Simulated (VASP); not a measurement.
**CsNi: single point with PBE**

CsNi:

```
CELL_PARAMETERS angstrom
6.33428 0.00000 0.00000
-3.16714 5.48564 0.00000
0.00000 0.00000 7.39760
ATOMIC_POSITIONS crystal
Cs 0.33333 0.66667 0.25000
Cs 0.66667 0.33333 0.75000
Ni 0.33333 0.66667 0.75000
Ni 0.66667 0.33333 0.25000
```

* Program: VASP 6.6.1
* Task: single point
* Functional: PBE
* Potentials or basis: VASP PAW PBE potentials, release 64 (Cs_sv, Ni)
* Cutoff: 540 eV
* k mesh: 12 × 12 × 6
* Occupations: gaussian, width 0.1 eV
* Spin: no spin polarisation
* Dipole correction: no
* Second try: not_converged
* Further INCAR settings: ALGO = All; EDIFF = 1e-06; NBANDS = 27

```
Pressure               : 0.0 GPa
Band gap on the k mesh : zero (bands 19 and 20 overlap by 0.07 eV)
```

Levels at points of the mesh, in eV from the Fermi level:
| k point | band 17 | band 18 | band 19 | band 20 | band 21 | band 22 | band 23 | band 24 |
| --- | --- | --- | --- | --- | --- | --- | --- | --- |
| (0.00, 0.00, 0.00) | -0.07 | -0.07 | -0.06 | -0.06 | 2.91 | 2.96 | 2.96 | 3.06 |
| (0.50, 0.00, 0.00) | -0.08 | -0.08 | -0.08 | -0.06 | 1.90 | 3.10 | 3.14 | 3.28 |
| (0.00, 0.00, 0.50) | -0.06 | -0.06 | -0.06 | -0.06 | 2.70 | 2.70 | 2.76 | 2.76 |
| (0.50, 0.00, 0.50) | -0.09 | -0.09 | -0.03 | -0.03 | 1.66 | 1.66 | 3.10 | 3.10 |

It took 2.2 min on 4 MPI ranks on Intel(R) Xeon(R) Platinum 8259CL CPU @ 2.50GHz (Skylake/Cascade Lake), on a shared host, peak memory 1.1 GiB a rank.

Caveat: spin-orbit coupling is left out, which moves the levels of the heavy elements. Spin polarisation is off, so any magnetic state and its effect on volume and gap are missing.
